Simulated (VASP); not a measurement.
Write the native input for VASP 6.6.1 that does the following.

| Quantity | Value |
| --- | --- |
| Task | single point |
| Functional | PBE |
| Potentials or basis | VASP PAW PBE potentials, release 64 (Si, Sn_d, B, N) |
| Cutoff | 600 eV |
| k mesh | 3 × 3 × 3 |
| Occupations | gaussian, width 0.15 eV |
| Spin | no spin polarisation |
| Dipole correction | no |
| Further INCAR settings | ALGO = Normal; EDIFF = 1e-06; NBANDS = 33 |

The structure of SiSn2B2N2 lies in POSCAR:

```
SiSn2B2N2
1.0
    4.9394897242      0.0000000029      0.0000000000
   -2.4697448646      4.2777235814      0.0000000000
    0.0000000000      0.0000000000      5.0740061027
Si Sn B N
1 2 2 2
Direct
    0.0000000000      0.0000000000      0.5000000000
    0.3333333333      0.6666666667      0.0000000000
    0.6666666667      0.3333333333      0.0000000000
    0.0000000000      0.0000000000      0.8554745875
    0.0000000000      0.0000000000      0.1445254125
    0.3333333333      0.6666666667      0.5000000000
    0.6666666667      0.3333333333      0.5000000000
```

The cell was generated, and may not be a known phase.

One way to write it, as run:

INCAR

```
SYSTEM = SiSn2B2N2
PREC = Accurate
ENCUT = 600
EDIFF = 1E-6
ISMEAR = 0
SIGMA = 0.15
LREAL = .FALSE.
LASPH = .TRUE.
NELM = 120
ALGO = Normal
ISIF = 2
LWAVE = .FALSE.
LCHARG = .FALSE.
GGA = PE
NBANDS = 33
GGA_COMPAT = .FALSE.
```

KPOINTS

```
Automatic mesh
0
G
  3 3 3
  0 0 0
```

Potentials or basis: VASP PAW PBE potentials, release 64 (Si, Sn_d, B, N).

The run is started by

```bash
$ cat potpaw_PBE.64/Si/POTCAR potpaw_PBE.64/Sn_d/POTCAR potpaw_PBE.64/B/POTCAR potpaw_PBE.64/N/POTCAR > POTCAR
$ mpirun -np 1 vasp_std > vasp.out
```

It gave:

| Item | Value |
| --- | --- |
| Pressure | -0.4 GPa |
| Largest force | 0.049 eV/Å |
| Band gap on the k mesh | zero (bands 24 and 25 overlap by 1.09 eV) |

Caveat: the k points lie up to 0.49 Å⁻¹ apart, too coarse for converged energies and pressures of a metal; spin-orbit coupling is left out, which moves the levels of the heavy elements.

It used 39 s of CPU time on 1 thread of Intel Xeon 8481C (shared host).
